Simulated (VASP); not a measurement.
**Ca3ZrN3: single point with PBE**

Ca3ZrN3:

```
CELL_PARAMETERS angstrom
4.79483 0.00000 0.00000
0.00000 4.79483 0.00000
0.00000 0.00000 4.79483
ATOMIC_POSITIONS crystal
Ca 0.00000 0.50000 0.50000
Ca 0.50000 0.00000 0.50000
Ca 0.50000 0.50000 0.00000
Zr 0.00000 0.00000 0.00000
N 0.50000 0.00000 0.00000
N 0.00000 0.50000 0.00000
N 0.00000 0.00000 0.50000
```

The cell was generated, and may not be a known phase.

```
Program                : VASP 6.6.1
Task                   : single point
Functional             : PBE
Potentials or basis    : VASP PAW PBE potentials, release 64 (Ca_sv, Zr_sv, N)
Cutoff                 : 520 eV
k mesh                 : 6 × 6 × 6
Occupations            : gaussian, width 0.1 eV
Spin                   : no spin polarisation
Dipole correction      : no
Further INCAR settings : ALGO = Normal; EDIFF = 1e-06; NBANDS = 38
```

The pressure is 0.4 GPa and the band gap on the k mesh is zero (an odd number of electrons rules out a gap without spin polarisation).

Levels at points of the mesh, in eV from the Fermi level:
| k point | band 24 | band 25 | band 26 | band 27 | band 28 | band 29 | band 30 | band 31 | band 32 | band 33 |
| --- | --- | --- | --- | --- | --- | --- | --- | --- | --- | --- |
| (0.00, 0.00, 0.00) | -0.83 | -0.83 | -0.83 | -0.62 | -0.62 | -0.62 | -0.02 | -0.02 | -0.02 | 3.22 |
| (0.50, 0.00, 0.00) | -2.12 | -1.96 | -1.96 | -0.89 | -0.89 | -0.27 | 0.41 | 2.35 | 2.53 | 2.53 |
| (0.50, 0.50, 0.00) | -2.74 | -2.11 | -2.11 | -2.05 | -1.82 | 0.54 | 2.18 | 2.81 | 2.81 | 2.82 |
| (0.50, 0.50, 0.50) | -3.33 | -3.33 | -1.99 | -1.99 | -1.99 | 1.16 | 2.48 | 2.48 | 2.48 | 3.69 |

It took 48 s on 1 thread of AMD EPYC 9R45 96-Core Processor (Zen 5) (shared host), peak memory 0.21 GiB.

Caveat: an odd number of electrons without spin polarisation forces a metal; a magnetic or distorted state may lie lower.
